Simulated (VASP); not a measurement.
Here is a VASP 6.6.1 calculation.

Contents of INCAR:

```
PREC     = Accurate       # precision mode
ENCUT    = 520            # plane-wave cutoff, eV
EDIFF    = 1E-6           # SCF threshold, eV
ISMEAR   = 0              # smearing method
SIGMA    = 0.15           # smearing width, eV
LREAL    = False          # projectors in reciprocal space
LASPH    = True           # aspherical terms in the spheres
NELM     = 80             # most SCF steps
ALGO     = Normal         # electronic algorithm
ISIF     = 2              # what is computed and relaxed
LWAVE    = False          # write WAVECAR
LCHARG   = False          # write CHGCAR
GGA      = PE             # functional
NBANDS   = 16             # bands
```

The input KPOINTS:

```
regular mesh
0
Gamma
  14 14 14
```

File POSCAR:

```
InSb
1.0
    0.0000000000      3.1868473143      3.3461896800
    3.1868473143      0.0000000000      3.3461896800
    3.1868473143      3.1868473143      0.0000000000
In Sb
1 1
Direct
    0.0000000000      0.0000000000      0.0000000000
    0.7500000000      0.7500000000      0.7500000000
```

Potentials or basis: VASP PAW PBE potentials, release 64 (In_d, Sb).

Command:

```bash
$ cat potpaw_PBE.64/In_d/POTCAR potpaw_PBE.64/Sb/POTCAR > POTCAR
$ mpirun -np 1 vasp_std > vasp.out
```

Question: Predict the band gap on the k mesh.

Answer: Zero (filled and empty bands touch).

Question: What does it give for the pressure?

Answer: 3.1 GPa.

Stress tensor (GPa, compression positive):
```
3.54 0.00 0.00
0.00 3.54 0.00
0.00 0.00 2.15
```

Caveat: the cell stands under pressure; semilocal functionals underestimate gaps, and a narrow one can read as zero; spin-orbit coupling is left out, which moves the levels of the heavy elements.

Timing: the PBE single point behind this (2 atoms in its input) took 3 min of wall time on one MPI rank of Intel Xeon Platinum 8488C (Sapphire Rapids). The host was shared, so the time is rough.
